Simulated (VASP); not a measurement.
A run of VASP 6.6.1 is set up as follows.

File INCAR:

```
ALGO     = Normal         # electronic algorithm
EDIFF    = 1E-7           # SCF threshold, eV
EDIFFG   = -0.08          # ionic threshold
ENCUT    = 600            # plane-wave cutoff, eV
GGA      = PE             # functional
GGA_COMPAT= False        
IBRION   = 2              # ionic algorithm
ISIF     = 3              # what is computed and relaxed
ISMEAR   = 0              # smearing method
LASPH    = True           # aspherical terms in the spheres
LCHARG   = False          # write CHGCAR
LREAL    = False          # projectors in reciprocal space
LWAVE    = False          # write WAVECAR
NELM     = 120            # most SCF steps
NELMIN   = 4            
NSW      = 36             # ionic steps
PREC     = Accurate       # precision mode
SIGMA    = 0.15           # smearing width, eV
```

KPOINTS

```
k-points
0
Gamma
  3 3 3
```

File POSCAR:

```
In2SbN3
1.0
    5.4734306800      0.0000000000      0.0000000000
   -2.7367153400      4.7401300200      0.0000000000
    0.0000000000      0.0000000000      4.5357754900
In Sb N
2 1 3
Direct
    0.6666666700      0.3333333300      0.3120999900
    0.3333333300      0.6666666700      0.6879000100
    0.0000000000      0.0000000000      0.5000000000
    0.5000000000      0.0000000000      0.0000000000
    0.0000000000      0.5000000000      0.0000000000
    0.5000000000      0.5000000000      0.0000000000
```

Potentials or basis: VASP PAW PBE potentials, release 64 (In_d, Sb, N).

Launch:

```sh
$ cat potpaw_PBE.64/In_d/POTCAR potpaw_PBE.64/Sb/POTCAR potpaw_PBE.64/N/POTCAR > POTCAR
$ mpirun -np 1 vasp_std > vasp.out
```

(1) What does it give for the relaxed cell?

(2) Estimate the band gap on the k mesh.

Answers

(1) a = 5.971 Å, b = 5.971 Å, c = 3.029 Å, α = 90.00°, β = 90.00°, γ = 120.00°.

(2) zero (bands 23 and 24 overlap by 0.04 eV).

Caveat: the k points lie up to 0.69 Å⁻¹ apart in the final cell; semilocal functionals underestimate gaps, and a narrow one can read as zero; spin-orbit coupling is left out, which moves the levels of the heavy elements.

Cost: the PBE cell relaxation behind this (6 atoms in its input) took 13 min of wall time on one MPI rank of Intel Xeon 8481C. The host was shared, so the time is rough.
